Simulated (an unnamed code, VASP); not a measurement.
Sn: VASP beside the unnamed code

```
Sn
1.0
    -2.05589    2.05589    1.68261
     2.05589   -2.05589    1.68261
     2.05589    2.05589   -1.68261
Sn
1
Direct
  0.00000 0.00000 0.00000
```

Change from the starting cell: functional pbesol, volume scaled by 1.04, PAW files.

Alike in both runs: task electric field gradients; functional PBEsol; k mesh 16 × 16 × 16; occupations fermi-dirac, width 0.05 eV; no spin polarisation.

|  | VASP | unnamed code |
| --- | --- | --- |
| version | VASP 6.6.1 | unnamed code |
| potentials or method | VASP PAW PBE potentials, release 64 (Sn_d) | PAW with the unnamed code's default frozen-core files, scalar-relativistic |
| plane-wave cutoff (eV) | 520 | 420 |
| valence electrons in the cell | 14 | 14 |

```tsv
	VASP	unnamed code	unnamed code less VASP
pressure (GPa)	-3.5	-3.5	+0.06
traceless stress, the component that is largest in VASP (GPa)	0.24	0.24	+0.001
size of Vzz on the site where it differs most (V/Å²)	7.3	8.2	+0.97
```

VASP's potentials were made for PBE, not for PBEsol. The functional is the same, so the differences come from potentials, cutoffs and numerics.

Time and hardware:

|  | VASP | unnamed code |
| --- | --- | --- |
| wall time | not given | 3.8 s |
| run on | 1 core | 1 thread |
| processor | Intel Xeon Platinum 8488C (Sapphire Rapids) | not recorded |
| launch command | `mpirun -np 1 vasp_std > vasp.out` | `dft run input.yaml --threads 1 --pin off --max-ram 2048MiB --backend cpu --events-out ev --progress --plain --runs-dir out` |

Each time is that of a single run on a shared host, so it is rough. A time includes anything else that the run computed. The unnamed code was a development build.
